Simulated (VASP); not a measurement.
# Te2Mo in VASP: a series of runs

Aim: see how the results for Te2Mo move with the level of theory and the settings. Levels: PBE, r2SCAN. Tasks: single point.

Everything below comes from runs of VASP 6.6.1. Logs are shortened: lines on timing, memory, paths and dates and some standing lists are left out, and cuts for length are marked.

### 1 The cell of the first run

The cell holds a slab with vacuum, 3 atoms: a = 3.561 Å, b = 3.561 Å, c = 31.534 Å, α = 90.00°, β = 90.00°, γ = 120.00°.

### 2 Single point, PBE

The input, INCAR:

```
PREC     = Accurate       # precision mode
ENCUT    = 520            # plane-wave cutoff, eV
EDIFF    = 1E-7           # SCF threshold, eV
ISMEAR   = 0              # smearing method
SIGMA    = 0.01           # smearing width, eV
LREAL    = F              # projectors in reciprocal space
LASPH    = T              # aspherical terms in the spheres
NELM     = 60             # most SCF steps
ALGO     = Normal         # electronic algorithm
ISIF     = 2              # what is computed and relaxed
LWAVE    = F              # write WAVECAR
LCHARG   = F              # write CHGCAR
LDIPOL   = T            
IDIPOL   = 3            
DIPOL    = 0.5 0.5 0.285
GGA      = PE             # functional
NBANDS   = 20             # bands
```

The input, KPOINTS:

```
regular mesh
0
Gamma
  6 6 1
```

The input, POSCAR:

```
Te2Mo
1.0
    3.5613614769      0.0000000000      0.0000000000
   -1.7806807384      3.0842295110      0.0000000000
    0.0000000000      0.0000000000     31.5341825584
Mo Te
1 2
Direct
    0.3333333333      0.6666666667      0.2854045759
    0.6666666667      0.3333333333      0.3421377290
    0.6666666667      0.3333333333      0.2286714228
```

Potentials or basis: VASP PAW PBE potentials, release 64 (Mo_sv, Te).

Command:

```bash
$ cat potpaw_PBE.64/Mo_sv/POTCAR potpaw_PBE.64/Te/POTCAR > POTCAR
$ mpirun -np 1 vasp_std > vasp.out
```

OUTCAR:

```text
PREC = Accurate
   ENCUT = 520
   EDIFF = 1E-7
   ISMEAR = 0
   LREAL = F
   LASPH = T
   NELM = 60
   ISIF = 2
   GGA = PE

 ion  position               nearest neighbor table
   1  0.333  0.667  0.285-   2 2.73   3 2.73   2 2.73   3 2.73   2 2.73   3 2.73
   2  0.667  0.333  0.342-   1 2.73   1 2.73   1 2.73   3 3.58
   3  0.667  0.333  0.229-   1 2.73   1 2.73   1 2.73   2 3.58

  LATTYP: Found a hexagonal cell.
 ALAT       =     3.5613614769
 C/A-ratio  =     8.8545301461

  Lattice vectors:

 A1 = (   3.5613614769,   0.0000000000,   0.0000000000)
 A2 = (  -1.7806807384,   3.0842295110,   0.0000000000)
 A3 = (   0.0000000000,   0.0000000000,  31.5341825584)

Analysis of symmetry for initial positions (statically):
=====================================================================
 Subroutine PRICEL returns:
 Original cell was already a primitive cell.

 Routine SETGRP: Setting up the symmetry group for a
 hexagonal supercell.

 Subroutine GETGRP returns: Found 12 space group operations
 (whereof  6 operations were pure point group operations)
 out of a pool of 24 trial point group operations.

The static configuration has the point symmetry C_3v.
 The point group associated with its full space group is D_3h.

Analysis of symmetry for dynamics (positions and initial velocities):
=====================================================================
 Subroutine PRICEL returns:
 Original cell was already a primitive cell.

 Routine SETGRP: Setting up the symmetry group for a
 hexagonal supercell.

 Subroutine GETGRP returns: Found 12 space group operations
 (whereof  6 operations were pure point group operations)
 out of a pool of 24 trial point group operations.

The dynamic configuration has the point symmetry C_3v.
 The point group associated with its full space group is D_3h.

 Subroutine INISYM returns: Found 12 space group operations
 (whereof  6 operations are pure point group operations),
 and found     1 'primitive' translations

----------------------------------------------------------------------------------------

                                     Primitive cell

  volume of cell :     346.3732

  direct lattice vectors                    reciprocal lattice vectors
     3.561361477  0.000000000  0.000000000     0.280791491  0.162115043  0.000000000
    -1.780680738  3.084229511  0.000000000     0.000000000  0.324230086  0.000000000
     0.000000000  0.000000000 31.534182558     0.000000000  0.000000000  0.031711620

  length of vectors
     3.561361477  3.561361477 31.534182558     0.324230086  0.324230086  0.031711620

[... 72 lines left out ...]
   POTIM  = 0.5000    time-step for ionic-motion
   TEBEG  =    0.0;   TEEND  =   0.0 temperature during run
   PSTRESS=    0.0 pullay stress
   NELECT =      26.0000    total number of electrons
   NUPDOWN=      -1.0000    fix difference up-down
   EMIN   =  10.00;   EMAX   =-10.00  energy-range for DOS
   EFERMI =   0.00;   METHOD = LEGACY
   ISMEAR =     0;   SIGMA  =   0.01  broadening in eV -4-tet -1-fermi 0-gaus
   EFERMI_NEDOS =   21; number of points for ismear=-14 and -15
   IALGO  =     38    algorithm
   IMIX   =      4    mixing-type and parameters
     AMIX     =   0.40;   BMIX     =  1.00
     AMIX_MAG =   1.60;   BMIX_MAG =  1.00
  volume/ion in A,a.u.               =     115.46       779.15
  Fermi-wavevector in a.u.,A,eV,Ry     =   0.690586  1.305019  6.488743  0.476909
  Thomas-Fermi vector in A             =   1.771996
   LORBIT       =      0    0 simple, 1 ext, 2 COOP (PROOUT), +10 PAW based schemes
   GGA     = PE    functional components
   LHFCALC =     F    Hartree Fock is set to
   AEXX    =    0.0000 exact exchange contribution
   IVDW    =     0    specifies the selected vdW correction
   LEPSILON=     F    determine dielectric tensor
   LRPA    =     F    only Hartree local field effects (RPA)
 non-spin polarized calculation
 Gauss-broadening in eV      SIGMA  =   0.01
  energy-cutoff  :      520.00
  volume of cell :      346.37
 maximum number of plane-waves:      9441
 NGX is ok and might be reduce to    28
   NGX = 13   NGY = 13   NGZ =117

 dipolmoment           0.000000      0.000000     -0.000011 electrons x Angstroem

 number of electron      26.0000001 magnetization

 dipolmoment           0.000000      0.000000      0.000001 electrons x Angstroem

 Free energy of the ion-electron system (eV)
  ---------------------------------------------------
  ext. energy  EPLUGINS =         0.00000000
  ---------------------------------------------------
  free energy    TOTEN  =       -18.01816695 eV

  energy without entropy =      -18.01816695  energy(sigma->0) =      -18.01816695

 E-fermi :  -2.0267     XC(G=0):  -2.6444

 val. band max:       -2.1344724224   @ k =   0.3333   0.3333   0.0000
 cond. band min:      -1.0911833347   @ k =   0.3333   0.3333   0.0000
 fundamental gap:      1.0432890877
 Fermi energy:        -2.0266599792

 k-point     1 :       0.0000    0.0000    0.0000
  band No.  band energies     occupation
      1     -62.8017      2.00000
      2     -36.9479      2.00000
      3     -36.8521      2.00000
      4     -36.8521      2.00000
      5     -14.6676      2.00000
      6     -13.6826      2.00000
[... 150 lines left out ...]
     19       3.0699      0.00000
     20       5.2364      0.00000

------------------------ aborting loop because EDIFF is reached ----------------------------------------

 vacuum level on the upper side and lower side of the slab       (xc-potential included)        -0.007        -0.007

  FORCE on cell =-STRESS in cart. coord.  units (eV):
  Direction    XX          YY          ZZ          XY          YZ          ZX
  --------------------------------------------------------------------------------------
  -------------------------------------------------------------------------------------
  Total        0.1583275      0.1583275      0.8620253      0.0000000      0.0000000      0.0000000
  in kB        0.7323568      0.7323568      3.9873678      0.0000000      0.0000000      0.0000000
  external PRESSURE =       1.8173605 kB  Pullay stress =       0.0000000 kB

 VOLUME and BASIS-vectors are now :
 -----------------------------------------------------------------------------
  energy-cutoff  :      520.00
  volume of cell :      346.37
      direct lattice vectors                 reciprocal lattice vectors
     3.561361477  0.000000000  0.000000000     0.280791491  0.162115043  0.000000000
    -1.780680738  3.084229511  0.000000000     0.000000000  0.324230086  0.000000000
     0.000000000  0.000000000 31.534182558     0.000000000  0.000000000  0.031711620

 POSITION                                       TOTAL-FORCE (eV/Angst)
 -----------------------------------------------------------------------------------
     -0.00000      2.05615      9.00000        -0.000000      0.000000     -0.000000
      1.78068      1.02808     10.78903         0.000000     -0.000000      0.244152
      1.78068      1.02808      7.21097         0.000000     -0.000000     -0.244152
 -----------------------------------------------------------------------------------
    total drift:                                0.000000     -0.000000      0.000015

  FREE ENERGIE OF THE ION-ELECTRON SYSTEM (eV)
  ---------------------------------------------------
  free  energy   TOTEN  =       -18.0181669462 eV

  energy  without entropy=      -18.0181669462  energy(sigma->0) =      -18.01816695

 vacuum level on the upper side and lower side of the slab         2.780         2.780
```

OSZICAR:

```text
N       E                     dE             d eps       ncg     rms          rms(c)
DAV:   1     0.127128269154E+03    0.12713E+03   -0.11737E+04   392   0.924E+02
DAV:   2    -0.703467058524E+01   -0.13416E+03   -0.13075E+03   396   0.178E+02
DAV:   3    -0.184487327382E+02   -0.11414E+02   -0.11303E+02   396   0.451E+01
[... 17 lines left out ...]
DAV:  21    -0.180181653477E+02   -0.17783E-05   -0.24599E-08   244   0.488E-04    0.192E-04
DAV:  22    -0.180181662287E+02   -0.88105E-06   -0.52774E-09   236   0.226E-04    0.102E-04
DAV:  23    -0.180181666332E+02   -0.40446E-06   -0.47031E-10   216   0.123E-04    0.103E-04
DAV:  24    -0.180181668466E+02   -0.21338E-06    0.10320E-09   192   0.888E-05    0.792E-05
DAV:  25    -0.180181669462E+02   -0.99636E-07    0.15387E-09   188   0.802E-05
   1 F= -.18018167E+02 E0= -.18018167E+02  d E =-.103713E-53
```

It took 3.4 min on 1 thread of Intel Xeon 8259CL, shared host; peak memory 0.46 GiB.

Results:

- Free energy: -18.0182 eV
- Largest force: 0.244 eV/Å
- Band gap on the k mesh: 1.04 eV

Forces in eV/Å, atoms in the order of the input:
```
Mo   0.000  0.000  0.000
Te   0.000  0.000  0.244
Te   0.000  0.000 -0.244
```

Levels at points of the mesh, in eV from the valence-band top:
```
           k point  band 9  band 10  band 11  band 12  band 13  band 14  band 15  band 16  band 17  band 18
(0.00, 0.00, 0.00)   -1.70    -1.61    -0.91    -0.91    -0.38     3.06     3.06     3.36     3.36     4.25
(0.50, 0.00, 0.00)   -3.30    -2.30    -1.54    -0.71    -0.35     1.38     1.73     3.32     3.71     3.98
```

Caveat: spin-orbit coupling is left out, which moves the levels of the heavy elements.

### 3 Single point, r2SCAN

POSCAR is that of step 2.

The input, INCAR.step1:

```
SYSTEM = Te2Mo
PREC = Accurate
ENCUT = 520
ISMEAR = 0
SIGMA = 0.01
LREAL = .False.
LASPH = .True.
NELM = 80
LDIPOL = .True.
IDIPOL = 3
DIPOL = 0.5 0.5 0.285
NBANDS = 20
GGA = PE
ALGO = Normal
EDIFF = 1E-4
LWAVE = .True.
LCHARG = .False.
```

The input, INCAR.step2:

```
SYSTEM = Te2Mo
PREC = Accurate
ENCUT = 520
EDIFF = 1E-7
ISMEAR = 0
SIGMA = 0.01
LREAL = .False.
LASPH = .True.
NELM = 80
ALGO = Normal
ISIF = 2
LWAVE = .False.
LCHARG = .False.
LDIPOL = .True.
IDIPOL = 3
DIPOL = 0.5 0.5 0.285
METAGGA = R2SCAN
LMIXTAU = .True.
NBANDS = 20
ISTART = 1
```

The input, KPOINTS:

```
Automatic mesh
0
Gamma
  6 6 1
  0 0 0
```

Potentials or basis: VASP PAW PBE potentials, release 64 (Mo_sv, Te).

Command:

```bash
$ cat potpaw_PBE.64/Mo_sv/POTCAR potpaw_PBE.64/Te/POTCAR > POTCAR
$ cp INCAR.step1 INCAR
$ mpirun -np 1 vasp_std > vasp.out
$ cp INCAR.step2 INCAR
$ mpirun -np 1 vasp_std > vasp.out
```

Wall time 19 min (1 thread of Intel Xeon 8259CL, shared host); peak memory 0.51 GiB.

The run converged. Its results:

```
Free energy            : -77.7690 eV
Largest force          : 0.031 eV/Å
Band gap on the k mesh : 1.12 eV
```

Forces in eV/Å, atoms in the order of the input:
```
Mo   0.000  0.000  0.000
Te   0.000  0.000  0.031
Te   0.000  0.000 -0.031
```

Levels at points of the mesh, in eV from the valence-band top:
```tsv
k point	band 9	band 10	band 11	band 12	band 13	band 14	band 15	band 16	band 17	band 18
(0.00, 0.00, 0.00)	-1.83	-1.75	-1.02	-1.02	-0.40	3.17	3.17	3.48	3.48	4.80
(0.50, 0.00, 0.00)	-3.51	-2.49	-1.70	-0.75	-0.47	1.46	1.85	3.55	3.86	4.29
```

Caveat: the PAW data sets were made with another functional, which shifts forces and pressure a little; spin-orbit coupling is left out, which moves the levels of the heavy elements.
